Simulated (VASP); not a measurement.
# Ni (P6/mmm) in VASP: a series of runs

Runs on Ni. Level: BLYP. Tasks: single point, relaxation of cell and atoms.

All numbers are computed with VASP 6.6.1; they aren't measurements. Logs are shortened: lines on timing, memory, paths and dates and some standing lists are left out, and cuts for length are marked.

## Step 1: The cell of the first run

It takes space group P6/mmm (No. 191, hexagonal). The conventional cell has a = 4.115 Å, b = 4.115 Å, c = 2.476 Å, α = 90.00°, β = 90.00°, γ = 120.00°. Ni (site symmetry 6/mmm) has 14 Ni at 2.48 to 2.68 Å within 3.3 Å. Within 3.1 Å of Ni (site symmetry -6m2) lie 11 Ni at 2.38 to 2.68 Å.

## Step 2: Single point, BLYP (volume scaled by 1.04)

INCAR reads:

```
PREC = Accurate ; ENCUT = 520
EDIFF = 1E-7 ; ISMEAR = -1
SIGMA = 0.1 ; LREAL = False
LASPH = True ; NELM = 100
ALGO = Normal ; ISIF = 2
LWAVE = False ; LCHARG = False
GGA = B5 ; ALDAX = 1.0
AGGAX = 1.0 ; AGGAC = 1.0
ALDAC = 0.0 ; NBANDS = 22
```

KPOINTS reads:

```
Automatic mesh
0
Gamma
  10 10 14
```

POSCAR reads:

```
Ni
1.0
    4.1149188932      0.0000000000      0.0000000000
   -2.0574594466      3.5636242960      0.0000000000
    0.0000000000      0.0000000000      2.4755869522
Ni
3
Direct
    0.0000000000      1.0000000000      1.0000000000
    0.3333333333      0.6666666667      0.5000000000
    0.6666666667      0.3333333333      0.5000000000
```

Potentials or basis: VASP PAW PBE potentials, release 64 (Ni).

Started as:

```console
cat potpaw_PBE.64/Ni/POTCAR > POTCAR
mpirun -np 1 vasp_std > vasp.out
```

OUTCAR:

```text
PREC = Accurate
   ENCUT = 520
   EDIFF = 1E-7
   ISMEAR = -1
   LREAL = False
   LASPH = True
   NELM = 100
   ISIF = 2
   GGA = B5

 ion  position               nearest neighbor table
   1  0.000  0.000  0.000-   2 2.68   3 2.68   2 2.68   3 2.68   2 2.68   2 2.68   3 2.68   3 2.68
                             3 2.68   3 2.68   2 2.68   2 2.68
   2  0.333  0.667  0.500-   3 2.38   3 2.38   3 2.38   1 2.68   1 2.68   1 2.68   1 2.68   1 2.68
                             1 2.68
   3  0.667  0.333  0.500-   2 2.38   2 2.38   2 2.38   1 2.68   1 2.68   1 2.68   1 2.68   1 2.68
                             1 2.68

  LATTYP: Found a hexagonal cell.
 ALAT       =     4.1149188932
 C/A-ratio  =     0.6016125752

  Lattice vectors:

 A1 = (   4.1149188932,   0.0000000000,   0.0000000000)
 A2 = (  -2.0574594466,   3.5636242960,   0.0000000000)
 A3 = (   0.0000000000,   0.0000000000,   2.4755869522)

Analysis of symmetry for initial positions (statically):
=====================================================================
 Subroutine PRICEL returns:
 Original cell was already a primitive cell.

 Routine SETGRP: Setting up the symmetry group for a
 hexagonal supercell.

 Subroutine GETGRP returns: Found 24 space group operations
 (whereof 24 operations were pure point group operations)
 out of a pool of 24 trial point group operations.

The static configuration has the point symmetry D_6h.

Analysis of symmetry for dynamics (positions and initial velocities):
=====================================================================
 Subroutine PRICEL returns:
 Original cell was already a primitive cell.

 Routine SETGRP: Setting up the symmetry group for a
 hexagonal supercell.

 Subroutine GETGRP returns: Found 24 space group operations
 (whereof 24 operations were pure point group operations)
 out of a pool of 24 trial point group operations.

The dynamic configuration has the point symmetry D_6h.

 Subroutine INISYM returns: Found 24 space group operations
 (whereof 24 operations are pure point group operations),
 and found     1 'primitive' translations

----------------------------------------------------------------------------------------

                                     Primitive cell

  volume of cell :      36.3021

  direct lattice vectors                    reciprocal lattice vectors
     4.114918893  0.000000000  0.000000000     0.243018156  0.140306598  0.000000000
    -2.057459447  3.563624296  0.000000000     0.000000000  0.280613195  0.000000000
     0.000000000  0.000000000  2.475586952     0.000000000  0.000000000  0.403944608

  length of vectors
     4.114918893  4.114918893  2.475586952     0.280613195  0.280613195  0.403944608

  position of ions in fractional coordinates (direct lattice)
     0.000000000  0.000000000  0.000000000
     0.333333333  0.666666667  0.500000000
     0.666666667  0.333333333  0.500000000

  ion indices of the primitive-cell ions
   primitive index   ion index
                 1           1
                 2           2
                 3           3

----------------------------------------------------------------------------------------

 KPOINTS: Automatic mesh

Automatic generation of k-mesh.
 Grid dimensions read from file:
 generate k-points for:   10   10   14

 Generating k-lattice:

  Cartesian coordinates                     Fractional coordinates (reciprocal lattice)
     0.024301816  0.014030660  0.000000000     0.100000000  0.000000000  0.000000000
     0.000000000  0.028061320  0.000000000     0.000000000  0.100000000  0.000000000
     0.000000000  0.000000000  0.028853186     0.000000000  0.000000000  0.071428571

  Length of vectors
     0.028061320  0.028061320  0.028853186

  Shift w.r.t. Gamma in fractional coordinates (k-lattice)
     0.000000000  0.000000000  0.000000000

 Subroutine IBZKPT returns following result:
 ===========================================

 Found    112 irreducible k-points:

 Following reciprocal coordinates:
            Coordinates               Weight
  0.000000  0.000000  0.000000      1.000000
  0.100000  0.000000  0.000000      6.000000
  0.200000  0.000000  0.000000      6.000000
  0.300000  0.000000  0.000000      6.000000
  0.400000  0.000000  0.000000      6.000000
  0.500000  0.000000  0.000000      3.000000
[... 16 lines left out ...]
  0.300000  0.100000  0.071429     24.000000
  0.400000  0.100000  0.071429     24.000000
 [... further k-points ...]
   k-points           NKPTS =    112   k-points in BZ     NKDIM =    112   number of bands    NBANDS=     22
   number of dos      NEDOS =    301   number of ions     NIONS =      3
   total plane-waves  NPLWV =  18432
   dimension x,y,z NGX =    32 NGY =   32 NGZ =   18
   dimension x,y,z NGXF=    64 NGYF=   64 NGZF=   36
   ions per type =               3
   NGX,Y,Z   is equivalent  to a cutoff of  12.93, 12.93, 12.09 a.u.
   NGXF,Y,Z  is equivalent  to a cutoff of  25.86, 25.86, 24.18 a.u.
 SYSTEM =  unknown system
   PREC   = accura    normal or accurate (medium, high low for compatibility)
   ISTART =      0    job   : 0-new  1-cont  2-samecut
   ICHARG =      2    charge: 1-file 2-atom 10-const
   ISPIN  =      1    spin polarized calculation?
   LNONCOLLINEAR =      F non collinear calculations
   LSORBIT =      F    spin-orbit coupling
   LASPH  =      T    aspherical Exc in radial PAW
   ENCUT  =  520.0 eV  38.22 Ry    6.18 a.u.   7.65  7.65  4.60*2*pi/ulx,y,z
   NELM   =    100;   NELMIN=  2; NELMDL= -5     # of ELM steps
   EDIFF  = 0.1E-06   stopping-criterion for ELM
   LREAL  =      F    real-space projection
   EDIFFG = 0.1E-05   stopping-criterion for IOM
   NSW    =      0    number of steps for IOM
   IBRION =     -1    ionic relax: 0-MD 1-quasi-New 2-CG
   NFREE  =      0    steps in history (QN), initial steepest desc. (CG)
   ISIF   =      2    stress and relaxation
   ISYM   =      2    0-nonsym 1-usesym 2-fastsym
   POTIM  = 0.5000    time-step for ionic-motion
   TEBEG  =    0.0;   TEEND  =   0.0 temperature during run
   PSTRESS=    0.0 pullay stress
   NELECT =      30.0000    total number of electrons
   NUPDOWN=      -1.0000    fix difference up-down
   EMIN   =  10.00;   EMAX   =-10.00  energy-range for DOS
   EFERMI =   0.00;   METHOD = LEGACY
   ISMEAR =    -1;   SIGMA  =   0.10  broadening in eV -4-tet -1-fermi 0-gaus
   EFERMI_NEDOS =   21; number of points for ismear=-14 and -15
   IALGO  =     38    algorithm
   IMIX   =      4    mixing-type and parameters
     AMIX     =   0.40;   BMIX     =  1.00
     AMIX_MAG =   1.60;   BMIX_MAG =  1.00
  volume/ion in A,a.u.               =      12.10        81.66
  Fermi-wavevector in a.u.,A,eV,Ry     =   1.536284  2.903155 32.112035  2.360168
  Thomas-Fermi vector in A             =   2.642954
   LORBIT       =      0    0 simple, 1 ext, 2 COOP (PROOUT), +10 PAW based schemes
   GGA     = B5    functional components
   LHFCALC =     F    Hartree Fock is set to
   AEXX    =    0.0000 exact exchange contribution
   IVDW    =     0    specifies the selected vdW correction
   LEPSILON=     F    determine dielectric tensor
   LRPA    =     F    only Hartree local field effects (RPA)
 non-spin polarized calculation
  energy-cutoff  :      520.00
  volume of cell :       36.30
 maximum number of plane-waves:       999
 NGX is ok and might be reduce to    32
   NGX = 15   NGY = 15   NGZ =  9

 number of electron      30.0000022 magnetization

 Free energy of the ion-electron system (eV)
  ---------------------------------------------------
  ext. energy  EPLUGINS =         0.00000000
  ---------------------------------------------------
  free energy    TOTEN  =       -13.51878358 eV

  energy without entropy =      -13.24400458  energy(sigma->0) =      -13.38139408

 E-fermi :   8.2418     XC(G=0): -12.0457

 val. band max:        8.2394929773   @ k =   0.2000   0.0000   0.0000
 cond. band min:       8.2420088317   @ k =   0.5000   0.0000   0.5000
 fundamental gap:      0.0025158545
 Fermi energy:         8.2417655066

 k-point     1 :       0.0000    0.0000    0.0000
  band No.  band energies     occupation
      1       0.2455      2.00000
      2       4.9387      2.00000
      3       5.9413      2.00000
      4       5.9413      2.00000
      5       5.9665      2.00000
      6       5.9665      2.00000
[... 14 lines left out ...]
     21      15.8734      0.00000
     22      16.0238      0.00000

 k-point     2 :       0.1000    0.0000    0.0000
  band No.  band energies     occupation
      1       0.3722      2.00000
      2       4.9420      2.00000
      3       5.6209      2.00000
      4       5.7922      2.00000
      5       5.8818      2.00000
      6       6.1633      2.00000
[... 14 lines left out ...]
     21      16.5947      0.00000
     22      17.2951      0.00000

 k-point     3 :       0.2000    0.0000    0.0000
  band No.  band energies     occupation
      1       0.7469      2.00000
      2       4.8820      2.00000
      3       5.2872      2.00000
      4       5.6481      2.00000
      5       5.7306      2.00000
      6       6.1845      2.00000
[... 14 lines left out ...]
     21      17.8348      0.00000
     22      19.7186      0.00000

 k-point     4 :       0.3000    0.0000    0.0000
  band No.  band energies     occupation
      1       1.3526      2.00000
      2       4.6294      2.00000
      3       4.8882      2.00000
      4       5.5391      2.00000
      5       5.7485      2.00000
      6       6.1075      2.00000
[... 14 lines left out ...]
     21      19.4536      0.00000
     22      22.3471      0.00000

 k-point     5 :       0.4000    0.0000    0.0000
  band No.  band energies     occupation
      1       2.1544      2.00000
      2       4.0149      2.00000
      3       4.5270      2.00000
      4       5.6452      2.00000
      5       5.8103      2.00000
      6       5.9745      2.00000
[... 417 lines left out ...]
 k-point    22 :       0.2000    0.1000    0.0714
  band No.  band energies     occupation
      1       1.2405      2.00000
      2       4.8208      2.00000
      3       5.1017      2.00000
      4       5.4991      2.00000
      5       5.9026      2.00000
      6       6.2063      2.00000
[... 14 lines left out ...]
     21      20.2365      0.00000
     22      21.2385      0.00000

 k-point    23 :       0.3000    0.1000    0.0714
  band No.  band energies     occupation
      1       1.9376      2.00000
      2       4.4477      2.00000
      3       4.6998      2.00000
      4       5.6070      2.00000
      5       5.8606      2.00000
      6       6.1207      2.00000
[... 14 lines left out ...]
     21      22.0440      0.00000
     22      23.8905      0.00000

 k-point    24 :       0.4000    0.1000    0.0714
  band No.  band energies     occupation
      1       2.7910      2.00000
      2       3.7000      2.00000
      3       4.4966      2.00000
      4       5.7739      2.00000
      5       5.8721      2.00000
      6       5.9687      2.00000
[... 14 lines left out ...]
     21      23.1442      0.00000
     22      24.0610      0.00000

 [... further k-points ...]

------------------------ aborting loop because EDIFF is reached ----------------------------------------

  FORCE on cell =-STRESS in cart. coord.  units (eV):
  Direction    XX          YY          ZZ          XY          YZ          ZX
  --------------------------------------------------------------------------------------
  -------------------------------------------------------------------------------------
  Total       -1.2761391     -1.2761391     -1.2385062      0.0000000     -0.0000000      0.0000000
  in kB      -56.3218898    -56.3218898    -54.6609760      0.0000000     -0.0000000      0.0000000
  external PRESSURE =     -55.7682518 kB  Pullay stress =       0.0000000 kB

 VOLUME and BASIS-vectors are now :
 -----------------------------------------------------------------------------
  energy-cutoff  :      520.00
  volume of cell :       36.30
      direct lattice vectors                 reciprocal lattice vectors
     4.114918893  0.000000000  0.000000000     0.243018156  0.140306598  0.000000000
    -2.057459447  3.563624296  0.000000000     0.000000000  0.280613195  0.000000000
     0.000000000  0.000000000  2.475586952     0.000000000  0.000000000  0.403944608

 POSITION                                       TOTAL-FORCE (eV/Angst)
 -----------------------------------------------------------------------------------
      0.00000      0.00000      0.00000         0.000000      0.000000      0.000000
     -0.00000      2.37575      1.23779        -0.000000      0.000000      0.000000
      2.05746      1.18787      1.23779         0.000000      0.000000      0.000000
 -----------------------------------------------------------------------------------
    total drift:                               -0.000000      0.000000      0.000000

  FREE ENERGIE OF THE ION-ELECTRON SYSTEM (eV)
  ---------------------------------------------------
  free  energy   TOTEN  =       -13.5187835788 eV

  energy  without entropy=      -13.2440045777  energy(sigma->0) =      -13.38139408
```

Run time: 41 s. Hardware: 1 thread of Intel Xeon 6975P-C (Granite Rapids), shared host; peak memory 0.19 GiB.

What came out:

| Quantity | Value |
| --- | --- |
| Free energy | -13.5188 eV |
| Pressure | -5.6 GPa |
| Band gap on the k mesh | zero (band 15 reaches 8.62 eV, above the bottom of band 16 at 8.06 eV) |

Caveat: the cell differs from its parent crystal (volume scaled by 1.04); the PAW data sets were made with another functional, which shifts forces and pressure a little; the run has no spin polarisation. Spin polarisation is off, so any magnetic state and its effect on volume and gap are missing.

## Step 3: Single point, BLYP

This run uses another cell than the first one, of 11.64 Å³/atom, 0.962 times its volume.

INCAR reads:

```
AGGAC = 1.0
AGGAX = 1.0
ALDAC = 0.0
ALDAX = 1.0
ALGO = Normal
EDIFF = 1E-7
ENCUT = 520
GGA = B5
ISIF = 2
ISMEAR = -1
LASPH = T
LCHARG = T
LELF = T
LREAL = F
LVHAR = T
LWAVE = F
NBANDS = 22
NELM = 100
PREC = Accurate
SIGMA = 0.1
```

KPOINTS reads:

```
k-points
0
Gamma
  12 12 17
```

POSCAR reads:

```
Ni
1.0
    4.0614723386      0.0000000000      0.0000000000
   -2.0307361693      3.5173382220      0.0000000000
    0.0000000000      0.0000000000      2.4434328329
Ni
3
Direct
    0.0000000000      1.0000000000      1.0000000000
    0.3333333333      0.6666666667      0.5000000000
    0.6666666667      0.3333333333      0.5000000000
```

Potentials or basis: VASP PAW PBE potentials, release 64 (Ni).

Started as:

```console
cat potpaw_PBE.64/Ni/POTCAR > POTCAR
mpirun -np 1 vasp_std > vasp.out
```

Run time: 64 s. Hardware: 1 thread of Intel Xeon 6975P-C (Granite Rapids), shared host; peak memory 0.21 GiB.

The run converged. Its results:

| Quantity | Value |
| --- | --- |
| Free energy | -13.5429 eV |
| Pressure | 0.2 GPa |
| Band gap on the k mesh | zero (band 15 reaches 9.13 eV, above the bottom of band 16 at 8.56 eV) |

Stress tensor (GPa, compression positive):
```
0.21 0.00 0.00
0.00 0.21 0.00
0.00 0.00 0.07
```

Levels at points of the mesh, in eV from the Fermi level:
```
           k point  band 14  band 15  band 16  band 17  band 18  band 19
(0.00, 0.00, 0.00)    -0.91     0.04     0.04     6.20     6.20     6.23
(0.50, 0.00, 0.00)    -0.23    -0.19    -0.11     0.09     0.52     6.10
```

Caveat: the PAW data sets were made with another functional, which shifts forces and pressure a little; the run has no spin polarisation. Spin polarisation is off, so any magnetic state and its effect on volume and gap are missing.

(Part 1 of 3 ends here.)
